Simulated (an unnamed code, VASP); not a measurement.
Mg: VASP beside the unnamed code

Contents of INCAR:

```
ALGO = Normal ; EDIFF = 1E-7
ENCUT = 520 ; GGA = PE
ISIF = 2 ; ISMEAR = 0
LASPH = True ; LCHARG = False
LREAL = False ; LWAVE = False
NBANDS = 7 ; NELM = 100
PREC = Accurate ; SIGMA = 0.1
```

KPOINTS

```
k-points
0
Gamma
  6 6 6
```

POSCAR

```
Mg
1.0
    2.9395727363      0.0000000000      0.0000000000
    0.0000000000      2.9395727363      0.0000000000
    0.0000000000      0.0000000000      3.0118736244
Mg
1
Direct
    0.0000000000      0.0000000000      0.0000000000
```

Input for the unnamed code:

```yaml
crystal:
  lattice:
    - [2.9395727363, 0.0, 0.0]
    - [0.0, 2.9395727363, 0.0]
    - [0.0, 0.0, 3.0118736244]
  atoms:
    - { symbol: Mg, position: [0.0, 0.0, 0.0] }
basis:
  ecutwfc: 420
kpoints:
  mp_grid: { grid: [6, 6, 6] }
hamiltonian:
  xc: pbe
scf:
  occupations: { method: gaussian, width: 0.1 }
  lower_state_search: "off"
output:
  forces: true
  stress: true
  eigenvalues: true
```

Alike in both runs: task single point; functional PBE; k mesh 6 × 6 × 6; occupations gaussian, width 0.1 eV; no spin polarisation.

|  | VASP | unnamed code |
| --- | --- | --- |
| version | VASP 6.6.1 | unnamed code |
| potentials or method | VASP PAW PBE potentials, release 64 (Mg) | scalar-relativistic, plane waves, PAW |
| plane-wave cutoff (eV) | 520 | 420 |
| valence electrons in the cell | 2 | 10 |

VASP gave:

| Quantity | Value |
| --- | --- |
| gap on the k mesh at the Fermi level (eV) | none |
| pressure (GPa) | 1.9 |
| traceless stress, the component that is largest in VASP (GPa) | 0.13 |

Q: Estimate the unnamed code's values.

A: gap on the k mesh at the Fermi level (eV): none; pressure (GPa): 2.0; traceless stress, the component that is largest in VASP (GPa): 0.12.

A gap of «none» marks a metal or a gap that the smearing closes. VASP's potentials hold 2 valence electrons a cell and the unnamed code's 10, so a difference there can come from the potentials and not from the codes.
